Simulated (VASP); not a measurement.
# BeSi in VASP: a series of runs

The runs below take BeSi through single point, with PBE.

All numbers are computed with VASP 6.6.1; they aren't measurements. Logs are shortened: lines on timing, memory, paths and dates and some standing lists are left out, and cuts for length are marked.

## 1. The cell of the first run

The cell holds a sheet with vacuum, 2 atoms: a = 3.774 Å, b = 3.774 Å, c = 23.800 Å, α = 90.00°, β = 90.00°, γ = 120.00°.

The cell was generated, and may not be a known phase.

## 2. Single point, PBE

INCAR

```
SYSTEM = BeSi
PREC = Accurate ; ENCUT = 520
EDIFF = 1E-6 ; ISMEAR = 0
SIGMA = 0.1 ; LREAL = .FALSE.
LASPH = .TRUE. ; NELM = 120
ALGO = Normal ; ISIF = 2
LWAVE = .FALSE. ; LCHARG = .TRUE.
LDIPOL = .TRUE. ; IDIPOL = 3
DIPOL = 0.5 0.5 0.294 ; GGA = PE
LELF = .TRUE. ; LVHAR = .TRUE.
LVACPOTAV = .TRUE. ; NBANDS = 10
GGA_COMPAT = .FALSE. ; NELMDL = -8
```

KPOINTS

```
Automatic mesh
0
G
  18 18 1
  0 0 0
```

POSCAR

```
BeSi
1.0
    3.7740534488      0.0000000000      0.0000000000
   -1.8870267244      3.2684261619      0.0000000000
    0.0000000000      0.0000000000     23.8000000000
Be Si
1 1
Direct
    0.6666666667      0.3333333333      0.2941176471
    0.0000000000      0.0000000000      0.2941176471
```

Potentials or basis: VASP PAW PBE potentials, release 64 (Be, Si).

Started as:

```
$ cat potpaw_PBE.64/Be/POTCAR potpaw_PBE.64/Si/POTCAR > POTCAR
$ mpirun -np 1 vasp_std > vasp.out
```

OUTCAR:

```text
SYSTEM = BeSi
   PREC = Accurate
   ENCUT = 520
   EDIFF = 1E-6
   ISMEAR = 0
   LREAL = .FALSE.
   LASPH = .TRUE.
   NELM = 120
   ISIF = 2
   GGA = PE
   NELMDL = -8

 ion  position               nearest neighbor table
   1  0.667  0.333  0.294-   2 2.18   2 2.18   2 2.18
   2  0.000  0.000  0.294-   1 2.18   1 2.18   1 2.18

  LATTYP: Found a hexagonal cell.
 ALAT       =     3.7740534488
 C/A-ratio  =     6.3062169953

  Lattice vectors:

 A1 = (   3.7740534488,   0.0000000000,   0.0000000000)
 A2 = (  -1.8870267244,   3.2684261619,   0.0000000000)
 A3 = (   0.0000000000,   0.0000000000,  23.8000000000)

Analysis of symmetry for initial positions (statically):
=====================================================================
 Subroutine PRICEL returns:
 Original cell was already a primitive cell.

 Routine SETGRP: Setting up the symmetry group for a
 hexagonal supercell.

 Subroutine GETGRP returns: Found 12 space group operations
 (whereof  6 operations were pure point group operations)
 out of a pool of 24 trial point group operations.

The static configuration has the point symmetry C_3v.
 The point group associated with its full space group is D_3h.

Analysis of symmetry for dynamics (positions and initial velocities):
=====================================================================
 Subroutine PRICEL returns:
 Original cell was already a primitive cell.

 Routine SETGRP: Setting up the symmetry group for a
 hexagonal supercell.

 Subroutine GETGRP returns: Found 12 space group operations
 (whereof  6 operations were pure point group operations)
 out of a pool of 24 trial point group operations.

The dynamic configuration has the point symmetry C_3v.
 The point group associated with its full space group is D_3h.

 Subroutine INISYM returns: Found 12 space group operations
 (whereof  6 operations are pure point group operations),
 and found     1 'primitive' translations

----------------------------------------------------------------------------------------

                                     Primitive cell

  volume of cell :     293.5781

  direct lattice vectors                    reciprocal lattice vectors
     3.774053449  0.000000000  0.000000000     0.264967101  0.152978827  0.000000000
    -1.887026724  3.268426162  0.000000000     0.000000000  0.305957654  0.000000000
     0.000000000  0.000000000 23.800000000     0.000000000  0.000000000  0.042016807

  length of vectors
[... 94 lines left out ...]
   NUPDOWN=      -1.0000    fix difference up-down
   EMIN   =  10.00;   EMAX   =-10.00  energy-range for DOS
   EFERMI =   0.00;   METHOD = LEGACY
   ISMEAR =     0;   SIGMA  =   0.10  broadening in eV -4-tet -1-fermi 0-gaus
   EFERMI_NEDOS =   21; number of points for ismear=-14 and -15
   IALGO  =     38    algorithm
   IMIX   =      4    mixing-type and parameters
     AMIX     =   0.40;   BMIX     =  1.00
     AMIX_MAG =   1.60;   BMIX_MAG =  1.00
  volume/ion in A,a.u.               =     146.79       990.58
  Fermi-wavevector in a.u.,A,eV,Ry     =   0.447594  0.845830  2.725794  0.200340
  Thomas-Fermi vector in A             =   1.426579
   LORBIT       =      0    0 simple, 1 ext, 2 COOP (PROOUT), +10 PAW based schemes
   GGA     = PE    functional components
   LHFCALC =     F    Hartree Fock is set to
   AEXX    =    0.0000 exact exchange contribution
   IVDW    =     0    specifies the selected vdW correction
   LEPSILON=     F    determine dielectric tensor
   LRPA    =     F    only Hartree local field effects (RPA)
 non-spin polarized calculation
 Gauss-broadening in eV      SIGMA  =   0.10
  energy-cutoff  :      520.00
  volume of cell :      293.58
 maximum number of plane-waves:      7935
 NGX is ok and might be reduce to    28
   NGX = 13   NGY = 13   NGZ = 89

 dipolmoment           0.000000      0.000000     -0.000001 electrons x Angstroem

 number of electron       6.0000000 magnetization

 dipolmoment           0.000000      0.000000      0.000004 electrons x Angstroem

 Free energy of the ion-electron system (eV)
  ---------------------------------------------------
  ext. energy  EPLUGINS =         0.00000000
  ---------------------------------------------------
  free energy    TOTEN  =        -6.44119278 eV

  energy without entropy =       -6.43199413  energy(sigma->0) =       -6.43659346

 E-fermi :  -3.8880     XC(G=0):  -1.6783

 val. band max:       -3.9234648616   @ k =   0.3333  -0.0000   0.0000
 cond. band min:      -3.8870957713   @ k =   0.2778   0.0556   0.0000
 fundamental gap:      0.0363690903
 Fermi energy:        -3.8879873147

 k-point     1 :       0.0000    0.0000    0.0000
  band No.  band energies     occupation
      1     -11.9660      2.00000
      2      -5.2016      2.00000
      3      -2.5710      0.00000
      4      -2.5710      0.00000
      5       0.0622      0.00000
      6       0.8542      0.00000
      7       1.1162      0.00000
      8       1.8133      0.00000
      9       1.8288      0.00000
     10       2.0464      0.00000
[... 287 lines left out ...]
 k-point    24 :       0.3889    0.1111    0.0000
  band No.  band energies     occupation
      1     -10.3289      2.00000
      2      -7.0392      2.00000
      3      -4.6200      2.00000
      4      -3.0715      0.00000
      5      -0.5631      0.00000
      6       1.3563      0.00000
      7       2.8396      0.00000
      8       3.5348      0.00000
      9       4.0019      0.00000
     10       4.1385      0.00000

 [... further k-points ...]

------------------------ aborting loop because EDIFF is reached ----------------------------------------

  FORCE on cell =-STRESS in cart. coord.  units (eV):
  Direction    XX          YY          ZZ          XY          YZ          ZX
  --------------------------------------------------------------------------------------
  -------------------------------------------------------------------------------------
  Total        0.0562724      0.0562724     -0.0021075     -0.0000000      0.0000000      0.0000000
  in kB        0.3071018      0.3071018     -0.0115014     -0.0000000      0.0000000      0.0000000
  external PRESSURE =       0.2009007 kB  Pullay stress =       0.0000000 kB

 VOLUME and BASIS-vectors are now :
 -----------------------------------------------------------------------------
  energy-cutoff  :      520.00
  volume of cell :      293.58
      direct lattice vectors                 reciprocal lattice vectors
     3.774053449  0.000000000  0.000000000     0.264967101  0.152978827  0.000000000
    -1.887026724  3.268426162  0.000000000     0.000000000  0.305957654  0.000000000
     0.000000000  0.000000000 23.800000000     0.000000000  0.000000000  0.042016807

 POSITION                                       TOTAL-FORCE (eV/Angst)
 -----------------------------------------------------------------------------------
      1.88703      1.08948      7.00000         0.000000      0.000000     -0.000000
      0.00000      0.00000      7.00000        -0.000000      0.000000      0.000000
 -----------------------------------------------------------------------------------
    total drift:                                0.000000     -0.000000      0.000015

  FREE ENERGIE OF THE ION-ELECTRON SYSTEM (eV)
  ---------------------------------------------------
  free  energy   TOTEN  =        -6.4411927822 eV

  energy  without entropy=       -6.4319941336  energy(sigma->0) =       -6.43659346

 vacuum level on the upper side and lower side of the slab         1.029         1.029
```

OSZICAR:

```text
N       E                     dE             d eps       ncg     rms          rms(c)
[... 15 lines left out ...]
DAV:  16    -0.644050052281E+01   -0.42632E-03   -0.21781E-05   842   0.199E-02    0.939E-03
DAV:  17    -0.644084850927E+01   -0.34799E-03   -0.62269E-05   810   0.207E-02    0.837E-03
DAV:  18    -0.644105404516E+01   -0.20554E-03   -0.20192E-05   886   0.112E-02    0.389E-03
DAV:  19    -0.644115071169E+01   -0.96667E-04   -0.13044E-05   876   0.826E-03    0.354E-03
DAV:  20    -0.644118634489E+01   -0.35633E-04   -0.49432E-06   866   0.438E-03    0.173E-03
DAV:  21    -0.644118912649E+01   -0.27816E-05   -0.58894E-08   984   0.821E-04    0.106E-03
DAV:  22    -0.644119259538E+01   -0.34689E-05   -0.17904E-07   804   0.105E-03    0.326E-04
DAV:  23    -0.644119278220E+01   -0.18682E-06   -0.47177E-09  1006   0.250E-04
   1 F= -.64411928E+01 E0= -.64365935E+01  d E =-.919865E-02
```

Wall time 3.7 min (1 thread of Intel Xeon (Emerald Rapids), shared host); peak memory 0.43 GiB.

Results:

* Free energy: -6.4412 eV
* Band gap on the k mesh: zero (bands 3 and 4 overlap by 1.65 eV)

## 3. Single point, PBE

This run uses another cell than the first one.

INCAR

```
PREC = Accurate ; ENCUT = 520
EDIFF = 1E-6 ; ISMEAR = 0
SIGMA = 0.1 ; LREAL = F
LASPH = T ; NELM = 120
ALGO = Normal ; ISIF = 2
LWAVE = F ; LCHARG = F
LDIPOL = T ; IDIPOL = 3
DIPOL = 0.5 0.5 0.500 ; GGA = PE
NBANDS = 10 ; GGA_COMPAT = F
NELMDL = -8
```

KPOINTS

```
regular mesh
0
Gamma
  6 6 1
```

POSCAR

```
BeSi
1.0
    3.9145880000      0.0000000000      0.0000000000
   -1.9572940000      3.3901330000      0.0000000000
    0.0000000000      0.0000000000     14.0000000000
Be Si
1 1
Direct
    0.6666666700      0.3333333300      0.5000000000
    0.0000000000      0.0000000000      0.5000000000
```

Potentials or basis: VASP PAW PBE potentials, release 64 (Be, Si).

Started as:

```
$ cat potpaw_PBE.64/Be/POTCAR potpaw_PBE.64/Si/POTCAR > POTCAR
$ mpirun -np 1 vasp_std > vasp.out
```

It took 29 s on 1 thread of Intel Xeon 8481C, shared host; peak memory 0.28 GiB.

The run converged. Its results:

```yaml
Free_energy: -6.3459 eV
Band_gap_on_the_k_mesh: zero (bands 3 and 4 overlap by 1.38 eV)
```

Levels at points of the mesh, in eV from the Fermi level:
| k point | band 1 | band 2 | band 3 | band 4 | band 5 | band 6 |
| --- | --- | --- | --- | --- | --- | --- |
| (0.00, 0.00, 0.00) | -7.73 | -1.05 | 1.21 | 1.21 | 3.92 | 5.01 |
| (0.50, 0.00, 0.00) | -6.28 | -3.13 | -0.19 | 0.90 | 3.11 | 4.19 |

The gap in the log of VASP goes by the Fermi energy; the results here count the filled bands.